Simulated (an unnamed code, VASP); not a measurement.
# HC6: VASP beside the unnamed code

```
CELL_PARAMETERS angstrom
4.93269 0.00000 0.00000
0.00000 8.52230 0.00000
0.00000 0.00000 22.94161
ATOMIC_POSITIONS crystal
C 0.00000 0.00000 0.17436
C 0.50000 0.00000 0.17436
C 0.25000 0.00000 0.20539
C 0.75000 0.00000 0.20539
C 0.25000 0.00000 0.26746
C 0.75000 0.00000 0.26746
C 0.00000 0.00000 0.29771
C 0.50000 0.00000 0.29771
C 0.00000 0.00000 0.36262
C 0.50000 0.00000 0.36262
C 0.25000 0.00000 0.38976
C 0.75000 0.00000 0.38976
H 0.17398 0.00000 0.42332
H 0.32602 0.00000 0.42332
```

Alike in both runs: task single point; functional PBE; k mesh 6 × 3 × 1; occupations gaussian, width 0.1 eV; no spin polarisation.

|  | VASP | unnamed code |
| --- | --- | --- |
| version | VASP 6.6.1 | unnamed code |
| potentials or method | VASP PAW PBE potentials, release 64 (C, H) | scalar-relativistic, plane waves, PAW |
| plane-wave cutoff (eV) | 520 | 420 |
| valence electrons in the cell | 50 | 50 |

|  | VASP | unnamed code | unnamed code less VASP |
| --- | --- | --- | --- |
| rms of the force components (eV/Å) | 6.093 | 6.026 | -0.0665 |

Atom by atom the forces differ by 0.071 eV/Å (rms over components). With one functional, cell and mesh, what is left measures potentials, basis and numerics.

Run times:

|  | VASP | unnamed code |
| --- | --- | --- |
| wall time | not given | 42 s |
| run on | 1 core | 1 thread |
| processor | virtual AMD Turin | Arm Neoverse V2 |
| launch command | `mpirun -np 1 vasp_std > vasp.out` | `dft run input.yaml --threads 1 --pin off --max-ram 3072MiB --backend cpu --events-out ev --progress --plain --runs-dir out` |

Each time is that of a single run on a host shared with other jobs, which can slow it. A time includes anything else that the run computed. The unnamed code was a development build. These times show the scale of the cost.
